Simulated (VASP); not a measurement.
# Pm (Im-3m) in VASP: notebook

Runs on Pm. Level: PBE+U. Tasks: single point.

Everything below comes from runs of VASP 6.6.1. Logs are shortened: lines on timing, memory, paths and dates and some standing lists are left out, and cuts for length are marked.

### 1 The cell of the first run

Symmetry: Im-3m, No. 229, cubic system. The conventional cell has a = 4.065 Å, b = 4.065 Å, c = 4.065 Å, α = 90.00°, β = 90.00°, γ = 90.00°. Pm (site symmetry m-3m) has 14 Pm at 3.52 to 4.07 Å within 4.6 Å.

This isn't the form of Pm at room conditions, which is double hcp.

### 2 Single point, PBE+U, collinear spin, ferromagnetic start

Input file INCAR:

```
  PREC = Accurate
  ENCUT = 600
  EDIFF = 1E-6
  ISMEAR = 0
  SIGMA = 0.05
  LREAL = F
  LASPH = T
  NELM = 200
  ALGO = Normal
  ISIF = 2
  LWAVE = F
  LCHARG = F
  ISPIN = 2
  MAGMOM = 4
  LORBIT = 11
  LMAXMIX = 6
  LDAU = T
  LDAUTYPE = 2
  LDAUL = 3
  LDAUU = 6
  LDAUJ = 0
  LDAUPRINT = 1
  GGA = PE
  NBANDS = 18
  GGA_COMPAT = F
```

Input file KPOINTS:

```
Automatic mesh
0
Gamma
  8 8 8
```

Input file POSCAR:

```
Pm
1.0
   -2.0326459911      2.0326459911      2.0326459911
    2.0326459911     -2.0326459911      2.0326459911
    2.0326459911      2.0326459911     -2.0326459911
Pm
1
Direct
    0.0000000000      0.0000000000      0.0000000000
```

Potentials or basis: VASP PAW PBE potentials, release 64 (Pm).

The run is started by

```bash
cat potpaw_PBE.64/Pm/POTCAR > POTCAR
mpirun -np 1 vasp_std > vasp.out
```

OUTCAR:

```text
PREC = Accurate
   ENCUT = 600
   EDIFF = 1E-6
   ISMEAR = 0
   LREAL = F
   LASPH = T
   NELM = 200
   ISIF = 2
   ISPIN = 2
   LORBIT = 11
   GGA = PE

 ion  position               nearest neighbor table
   1  0.000  0.000  0.000-

  LATTYP: Found a body centered cubic cell.
 ALAT       =     4.0652919822

  Lattice vectors:

 A1 = (  -2.0326459911,   2.0326459911,   2.0326459911)
 A2 = (   2.0326459911,  -2.0326459911,   2.0326459911)
 A3 = (   2.0326459911,   2.0326459911,  -2.0326459911)

Analysis of symmetry for initial positions (statically):
=====================================================================
 Subroutine PRICEL returns:
 Original cell was already a primitive cell.

 Routine SETGRP: Setting up the symmetry group for a
 body centered cubic supercell.

 Subroutine GETGRP returns: Found 48 space group operations
 (whereof 48 operations were pure point group operations)
 out of a pool of 48 trial point group operations.

The static configuration has the point symmetry O_h .

Analysis of symmetry for dynamics (positions and initial velocities):
=====================================================================
 Subroutine PRICEL returns:
 Original cell was already a primitive cell.

 Routine SETGRP: Setting up the symmetry group for a
 body centered cubic supercell.

 Subroutine GETGRP returns: Found 48 space group operations
 (whereof 48 operations were pure point group operations)
 out of a pool of 48 trial point group operations.

The dynamic configuration has the point symmetry O_h .

Analysis of structural, dynamic, and magnetic symmetry:
=====================================================================
 Subroutine PRICEL returns:
 Original cell was already a primitive cell.

 Routine SETGRP: Setting up the symmetry group for a
 body centered cubic supercell.

 Subroutine GETGRP returns: Found 48 space group operations
 (whereof 48 operations were pure point group operations)
 out of a pool of 48 trial point group operations.

The overall configuration has the point symmetry O_h .

 Subroutine INISYM returns: Found 48 space group operations
 (whereof 48 operations are pure point group operations),
 and found     1 'primitive' translations

----------------------------------------------------------------------------------------

                                     Primitive cell

  volume of cell :      33.5927

  direct lattice vectors                    reciprocal lattice vectors
    -2.032645991  2.032645991  2.032645991     0.000000000  0.245984791  0.245984791
     2.032645991 -2.032645991  2.032645991     0.245984791  0.000000000  0.245984791
     2.032645991  2.032645991 -2.032645991     0.245984791  0.245984791  0.000000000

  length of vectors
     3.520646130  3.520646130  3.520646130     0.347875028  0.347875028  0.347875028

  position of ions in fractional coordinates (direct lattice)
     0.000000000  0.000000000  0.000000000

  ion indices of the primitive-cell ions
   primitive index   ion index
                 1           1

----------------------------------------------------------------------------------------

 KPOINTS: Automatic mesh

Automatic generation of k-mesh.
 Grid dimensions read from file:
 generate k-points for:    8    8    8

 Generating k-lattice:

  Cartesian coordinates                     Fractional coordinates (reciprocal lattice)
     0.000000000  0.030748099  0.030748099     0.125000000  0.000000000  0.000000000
     0.030748099  0.000000000  0.030748099     0.000000000  0.125000000  0.000000000
     0.030748099  0.030748099  0.000000000     0.000000000  0.000000000  0.125000000

  Length of vectors
     0.043484379  0.043484379  0.043484379

  Shift w.r.t. Gamma in fractional coordinates (k-lattice)
     0.000000000  0.000000000  0.000000000

[... 38 lines left out ...]
   NGX,Y,Z   is equivalent  to a cutoff of  13.22, 13.22, 13.22 a.u.
   NGXF,Y,Z  is equivalent  to a cutoff of  26.44, 26.44, 26.44 a.u.
 SYSTEM =  unknown system
   PREC   = accura    normal or accurate (medium, high low for compatibility)
   ISTART =      0    job   : 0-new  1-cont  2-samecut
   ICHARG =      2    charge: 1-file 2-atom 10-const
   ISPIN  =      2    spin polarized calculation?
   LNONCOLLINEAR =      F non collinear calculations
   LSORBIT =      F    spin-orbit coupling
   LASPH  =      T    aspherical Exc in radial PAW
   ENCUT  =  600.0 eV  44.10 Ry    6.64 a.u.   7.03  7.03  7.03*2*pi/ulx,y,z
   NELM   =    200;   NELMIN=  2; NELMDL= -5     # of ELM steps
   EDIFF  = 0.1E-05   stopping-criterion for ELM
   LREAL  =      F    real-space projection
   EDIFFG = 0.1E-04   stopping-criterion for IOM
   NSW    =      0    number of steps for IOM
   IBRION =     -1    ionic relax: 0-MD 1-quasi-New 2-CG
   NFREE  =      0    steps in history (QN), initial steepest desc. (CG)
   ISIF   =      2    stress and relaxation
   ISYM   =      2    0-nonsym 1-usesym 2-fastsym
   POTIM  = 0.5000    time-step for ionic-motion
   TEBEG  =    0.0;   TEEND  =   0.0 temperature during run
   PSTRESS=    0.0 pullay stress
   NELECT =      15.0000    total number of electrons
   NUPDOWN=      -1.0000    fix difference up-down
   EMIN   =  10.00;   EMAX   =-10.00  energy-range for DOS
   EFERMI =   0.00;   METHOD = LEGACY
   ISMEAR =     0;   SIGMA  =   0.05  broadening in eV -4-tet -1-fermi 0-gaus
   EFERMI_NEDOS =   21; number of points for ismear=-14 and -15
   IALGO  =     38    algorithm
   IMIX   =      4    mixing-type and parameters
     AMIX     =   0.40;   BMIX     =  1.00
     AMIX_MAG =   1.60;   BMIX_MAG =  1.00
  volume/ion in A,a.u.               =      33.59       226.69
  Fermi-wavevector in a.u.,A,eV,Ry     =   1.251287  2.364589 21.302893  1.565718
  Thomas-Fermi vector in A             =   2.385241
   LORBIT       =     11    0 simple, 1 ext, 2 COOP (PROOUT), +10 PAW based schemes
 LDA+U is selected, type is set to LDAUTYPE =  2
   angular momentum for each species LDAUL =     3
   U (eV)           for each species LDAUU =   6.0
   J (eV)           for each species LDAUJ =   0.0
   GGA     = PE    functional components
   LHFCALC =     F    Hartree Fock is set to
   AEXX    =    0.0000 exact exchange contribution
   IVDW    =     0    specifies the selected vdW correction
   LEPSILON=     F    determine dielectric tensor
   LRPA    =     F    only Hartree local field effects (RPA)
 spin polarized calculation
 Gauss-broadening in eV      SIGMA  =   0.05
  energy-cutoff  :      600.00
  volume of cell :       33.59
 maximum number of plane-waves:      1144
   NGX = 13   NGY = 13   NGZ = 13

atom =   1  type =  1  l = 3

 onsite density matrix

spin component  1

  0.6244  0.0000  0.4605  0.0000  0.0000 -0.0000 -0.0000
  0.0000  0.9804 -0.0000 -0.0000  0.0000  0.0000  0.0000
  0.4605 -0.0000  0.3866 -0.0000  0.0000  0.0000 -0.0000
  0.0000 -0.0000 -0.0000  0.9811 -0.0000 -0.0000  0.0000
  0.0000  0.0000  0.0000 -0.0000  0.3866  0.0000 -0.4605
 -0.0000  0.0000  0.0000 -0.0000  0.0000  0.0299  0.0000
 -0.0000  0.0000 -0.0000  0.0000 -0.4605  0.0000  0.6244

spin component  2

  0.0009  0.0000 -0.0003 -0.0000 -0.0000 -0.0000  0.0000
  0.0000  0.0003  0.0000  0.0000 -0.0000 -0.0000 -0.0000
 -0.0003  0.0000  0.0011  0.0000  0.0000 -0.0000  0.0000
 -0.0000  0.0000  0.0000  0.0007  0.0000  0.0000 -0.0000
 -0.0000 -0.0000  0.0000  0.0000  0.0011 -0.0000  0.0003
 -0.0000 -0.0000 -0.0000  0.0000 -0.0000  0.0013 -0.0000
  0.0000 -0.0000  0.0000 -0.0000  0.0003 -0.0000  0.0009

 occupancies and eigenvectors

  o =  0.0003  v =  0.0000  0.0000  0.0000  0.0000  0.0000  0.0000  0.0000  0.0000 -1.0000  0.0000  0.0000 -0.0000 -0.0000  0.0000      0.0000  0.0000  0.0000  0.0000  0.0000  0.0000  0.0000  0.0000  0.0000  0.0000  0.0000  0.0000  0.0000  0.0000
  o =  0.0007  v =  0.0000  0.0000  0.0000  0.0000  0.0000  0.0000  0.0000  0.0009 -0.0000  0.0007 -1.0000  0.0004  0.0000 -0.0005      0.0000  0.0000  0.0000  0.0000  0.0000  0.0000  0.0000  0.0000  0.0000  0.0000  0.0000  0.0000  0.0000  0.0000
  o =  0.0007  v =  0.0000  0.0000  0.0000  0.0000  0.0000  0.0000  0.0000  0.7906  0.0000  0.6124  0.0012  0.0005  0.0000 -0.0006      0.0000  0.0000  0.0000  0.0000  0.0000  0.0000  0.0000  0.0000  0.0000  0.0000  0.0000  0.0000  0.0000  0.0000
  o =  0.0007  v =  0.0000  0.0000  0.0000  0.0000  0.0000  0.0000  0.0000  0.0006  0.0000  0.0005 -0.0007 -0.6124  0.0000  0.7906      0.0000  0.0000  0.0000  0.0000  0.0000  0.0000  0.0000  0.0000  0.0000  0.0000  0.0000  0.0000  0.0000  0.0000
  o =  0.0013  v =  0.0000  0.0000  0.0000  0.0000  0.0000  0.0000  0.0000  0.0000  0.0000 -0.0001 -0.0000  0.0001 -1.0000  0.0001      0.0000  0.0000  0.0000  0.0000  0.0000  0.0000  0.0000  0.0000  0.0000  0.0000  0.0000  0.0000  0.0000  0.0000
  o =  0.0013  v =  0.0000  0.0000  0.0000  0.0000  0.0000  0.0000  0.0000  0.0007  0.0000 -0.0008 -0.0000 -0.7906 -0.0001 -0.6124      0.0000  0.0000  0.0000  0.0000  0.0000  0.0000  0.0000  0.0000  0.0000  0.0000  0.0000  0.0000  0.0000  0.0000
  o =  0.0013  v =  0.0000  0.0000  0.0000  0.0000  0.0000  0.0000  0.0000  0.6124 -0.0000 -0.7906 -0.0000  0.0008  0.0001  0.0007      0.0000  0.0000  0.0000  0.0000  0.0000  0.0000  0.0000  0.0000  0.0000  0.0000  0.0000  0.0000  0.0000  0.0000
  o =  0.0299  v = -0.6124  0.0000  0.7906  0.0000  0.0000 -0.0000 -0.0000  0.0000  0.0000  0.0000  0.0000  0.0000  0.0000  0.0000      0.0000  0.0000  0.0000  0.0000  0.0000  0.0000  0.0000  0.0000  0.0000  0.0000  0.0000  0.0000  0.0000  0.0000
  o =  0.0299  v =  0.0000  0.0000 -0.0000  0.0000  0.7762  0.1896  0.6013  0.0000  0.0000  0.0000  0.0000  0.0000  0.0000  0.0000      0.0000  0.0000  0.0000  0.0000  0.0000  0.0000  0.0000  0.0000  0.0000  0.0000  0.0000  0.0000  0.0000  0.0000
  o =  0.0299  v =  0.0000 -0.0000  0.0000  0.0000 -0.1499  0.9819 -0.1161  0.0000  0.0000  0.0000  0.0000  0.0000  0.0000  0.0000      0.0000  0.0000  0.0000  0.0000  0.0000  0.0000  0.0000  0.0000  0.0000  0.0000  0.0000  0.0000  0.0000  0.0000
  o =  0.9804  v =  0.0000 -1.0000 -0.0000  0.0000 -0.0000  0.0000  0.0000  0.0000  0.0000  0.0000  0.0000  0.0000  0.0000  0.0000      0.0000  0.0000  0.0000  0.0000  0.0000  0.0000  0.0000  0.0000  0.0000  0.0000  0.0000  0.0000  0.0000  0.0000
  o =  0.9811  v =  0.0000 -0.0000  0.0000 -0.9996  0.0170  0.0000 -0.0220  0.0000  0.0000  0.0000  0.0000  0.0000  0.0000  0.0000      0.0000  0.0000  0.0000  0.0000  0.0000  0.0000  0.0000  0.0000  0.0000  0.0000  0.0000  0.0000  0.0000  0.0000
  o =  0.9811  v =  0.0000  0.0000 -0.0000 -0.0278 -0.6121  0.0000  0.7903  0.0000  0.0000  0.0000  0.0000  0.0000  0.0000  0.0000      0.0000  0.0000  0.0000  0.0000  0.0000  0.0000  0.0000  0.0000  0.0000  0.0000  0.0000  0.0000  0.0000  0.0000
  o =  0.9811  v = -0.7906  0.0000 -0.6124 -0.0000 -0.0000  0.0000  0.0000  0.0000  0.0000  0.0000  0.0000  0.0000  0.0000  0.0000      0.0000  0.0000  0.0000  0.0000  0.0000  0.0000  0.0000  0.0000  0.0000  0.0000  0.0000  0.0000  0.0000  0.0000

 number of electron      14.9999997 magnetization       4.8477060

 Free energy of the ion-electron system (eV)
  ---------------------------------------------------
  ext. energy  EPLUGINS =         0.00000000
  ---------------------------------------------------
  free energy    TOTEN  =        -6.53993172 eV

  energy without entropy =       -6.53737792  energy(sigma->0) =       -6.53865482

 E-fermi :   6.2643     XC(G=0):  -9.9976

 val. band max:        6.2516778376   @ k =   0.2500   0.1250   0.1250
 cond. band min:       6.2962805302   @ k =   0.2500   0.2500   0.1250
 fundamental gap:      0.0446026926
 Fermi energy:         6.2643402384

 spin component 1

 k-point     1 :       0.0000    0.0000    0.0000
  band No.  band energies     occupation
      1     -33.7478      1.00000
      2     -13.3952      1.00000
      3     -13.3951      1.00000
      4     -13.3951      1.00000
      5       0.3427      1.00000
      6       0.6981      1.00000
[... 1001 lines left out ...]
     17      12.3014      0.00000
     18      17.7625      0.00000

 [... further k-points ...]
[... 5 lines left out ...]
  --------------------------------------------------------------------------------------
  -------------------------------------------------------------------------------------
  Total        0.3847042      0.3847042      0.3847042     -0.0000000     -0.0000000      0.0000000
  in kB       18.3481483     18.3481483     18.3481483     -0.0000000     -0.0000000      0.0000000
  external PRESSURE =      18.3481483 kB  Pullay stress =       0.0000000 kB

 VOLUME and BASIS-vectors are now :
 -----------------------------------------------------------------------------
  energy-cutoff  :      600.00
  volume of cell :       33.59
      direct lattice vectors                 reciprocal lattice vectors
    -2.032645991  2.032645991  2.032645991     0.000000000  0.245984791  0.245984791
     2.032645991 -2.032645991  2.032645991     0.245984791  0.000000000  0.245984791
     2.032645991  2.032645991 -2.032645991     0.245984791  0.245984791  0.000000000

 POSITION                                       TOTAL-FORCE (eV/Angst)
 -----------------------------------------------------------------------------------
      0.00000      0.00000      0.00000        -0.000000      0.000000     -0.000000
 -----------------------------------------------------------------------------------
    total drift:                               -0.000000     -0.000000     -0.000000

  FREE ENERGIE OF THE ION-ELECTRON SYSTEM (eV)
  ---------------------------------------------------
  free  energy   TOTEN  =        -6.5399317232 eV

  energy  without entropy=       -6.5373779177  energy(sigma->0) =       -6.53865482

 total charge

# of ion       s       p       d       f       tot
--------------------------------------------------
    1        2.051   5.508   0.685   4.018  12.262

 magnetization (x)

# of ion       s       p       d       f       tot
--------------------------------------------------
    1       -0.005   0.032   0.267   4.005   4.299
```

Run time: 74 s. Hardware: 1 thread of Intel Xeon 8481C, shared host; peak memory 0.2 GiB.

Results:

| Quantity | Value |
| --- | --- |
| Free energy | -6.5399 eV |
| Pressure | 1.8 GPa |
| Net moment | 4.85 μB per cell |
| Site moments | Pm +4.30 μB |
| Valence electrons inside the program's atomic spheres | Pm 12.26 |

Eigenvalues of the final occupation matrices:
| site | spin | trace | eigenvalues |
| --- | --- | --- | --- |
| site 1 f | 1 | 4.01 | 0.03 0.03 0.03 0.98 0.98 0.98 0.98 |
| site 1 f | 2 | 0.01 | 0.00 0.00 0.00 0.00 0.00 0.00 0.00 |

Caveat: the magnetic or orbital state may not be the lowest; spin-orbit coupling is left out, which moves the levels of the heavy elements; the U is typed as a test and isn't derived for this compound.

[end of part 1 of 2]
